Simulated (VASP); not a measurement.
Write the native input for VASP 6.6.1 that does the following.

```
Task                   : single point
Functional             : r2SCAN
Potentials or basis    : VASP PAW PBE potentials, release 64 (Be, Y_sv)
Cutoff                 : 660 eV
k mesh                 : 7 × 7 × 7
Occupations            : methfessel-paxton, width 0.0139 eV
Spin                   : no spin polarisation
Dipole correction      : no
Further INCAR settings : ALGO = Normal; EDIFF = 1e-06; NBANDS = 16
```

The system is YBe3.

```xyz
4
Lattice="3.7527 0.0000 0.0000 0.0000 3.7527 0.0000 0.0000 0.0000 3.7527" Properties=species:S:1:pos:R:3 pbc="T T T"
Be    0.0000    1.8764    1.8764
Be    1.8764    0.0000    1.8764
Be    1.8764    1.8764    0.0000
Y     0.0000    0.0000    0.0000
```

The input as run:

POSCAR

```
YBe3
1.0
    3.7527340000      0.0000000000      0.0000000000
    0.0000000000      3.7527340000      0.0000000000
    0.0000000000      0.0000000000      3.7527340000
Be Y
3 1
Direct
    0.0000000000      0.5000000000      0.5000000000
    0.5000000000      0.0000000000      0.5000000000
    0.5000000000      0.5000000000      0.0000000000
    0.0000000000      0.0000000000      0.0000000000
```

INCAR.step1

```
PREC = Accurate ; ENCUT = 660
ISMEAR = 1 ; SIGMA = 0.0139
LREAL = False ; LASPH = True
NELM = 120 ; NBANDS = 16
GGA = PE ; ALGO = Normal
EDIFF = 1E-5 ; LWAVE = True
LCHARG = False ; GGA_COMPAT = False
```

INCAR.step2

```
PREC = Accurate ; ENCUT = 660
EDIFF = 1E-6 ; ISMEAR = 1
SIGMA = 0.0139 ; LREAL = False
LASPH = True ; NELM = 120
ALGO = Normal ; ISIF = 2
LWAVE = False ; LCHARG = False
METAGGA = R2SCAN ; LMIXTAU = True
NBANDS = 16 ; ISTART = 1
GGA_COMPAT = False
```

KPOINTS

```
regular mesh
0
Gamma
  7 7 7
```

Potentials or basis: VASP PAW PBE potentials, release 64 (Be, Y_sv).

Command:

```console
$ cat potpaw_PBE.64/Be/POTCAR potpaw_PBE.64/Y_sv/POTCAR > POTCAR
$ cp INCAR.step1 INCAR
$ mpirun -np 1 vasp_std > vasp.out
$ cp INCAR.step2 INCAR
$ mpirun -np 1 vasp_std > vasp.out
```

Results of the run:

| Item | Value |
| --- | --- |
| Pressure | 15.8 GPa |
| Band gap on the k mesh | zero (an odd number of electrons rules out a gap without spin polarisation) |

Caveat: the cell stands under pressure; the PAW data sets were made with another functional, which shifts forces and pressure a little.

Run time: 49 s on 1 thread of Intel(R) Xeon(R) Processor (Emerald Rapids), with other jobs on the host, peak memory 0.21 GiB.
